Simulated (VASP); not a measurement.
Set up this calculation in VASP 6.6.1, as the native input.

```
Task                   : single point
Functional             : LDA
Potentials or basis    : VASP PAW LDA potentials, release 64 (In_d, F)
Cutoff                 : 600 eV
k mesh                 : 14 × 14 × 14
Occupations            : fermi-dirac, width 0.15 eV
Spin                   : no spin polarisation
Dipole correction      : no
Further INCAR settings : ALGO = Normal; EDIFF = 1e-06; NBANDS = 17
```

The structure of InF lies in POSCAR:

```
InF
1.0
    3.0840000000      0.0000000000      0.0000000000
    0.0000000000      3.0840000000      0.0000000000
    0.0000000000      0.0000000000      3.0840000000
In F
1 1
Direct
    0.0000000000      0.0000000000      0.0000000000
    0.5000000000      0.5000000000      0.5000000000
```

These files were run (other wordings do the same):

INCAR

```
SYSTEM = InF
PREC     = Accurate       ! precision mode
ENCUT    = 600            ! plane-wave cutoff, eV
EDIFF    = 1E-6           ! SCF threshold, eV
ISMEAR   = -1             ! smearing method
SIGMA    = 0.15           ! smearing width, eV
LREAL    = .FALSE.        ! projectors in reciprocal space
LASPH    = .TRUE.         ! aspherical terms in the spheres
NELM     = 120            ! most SCF steps
ALGO     = Normal         ! electronic algorithm
ISIF     = 2              ! what is computed and relaxed
LWAVE    = .FALSE.        ! write WAVECAR
LCHARG   = .TRUE.         ! write CHGCAR
GGA      = CA             ! functional
LELF     = .TRUE.         ! ELF
LVHAR    = .TRUE.       
NBANDS   = 17             ! bands
GGA_COMPAT= .FALSE.
```

KPOINTS

```
regular mesh
0
G
  14 14 14
  0 0 0
```

Potentials or basis: VASP PAW LDA potentials, release 64 (In_d, F).

Command:

```sh
$ cat potpaw_LDA.64/In_d/POTCAR potpaw_LDA.64/F/POTCAR > POTCAR
$ mpirun -np 1 vasp_std > vasp.out
```

Results of the run:

```yaml
Pressure: 10.0 GPa
Band_gap_on_the_k_mesh: zero (bands 10 and 11 overlap by 2.36 eV)
```

Caveat: the cell stands under pressure; spin-orbit coupling is left out, which moves the levels of the heavy elements.

It took 69 s on 1 thread of Intel(R) Xeon(R) Processor (Emerald Rapids), on a shared host, peak memory 0.19 GiB.
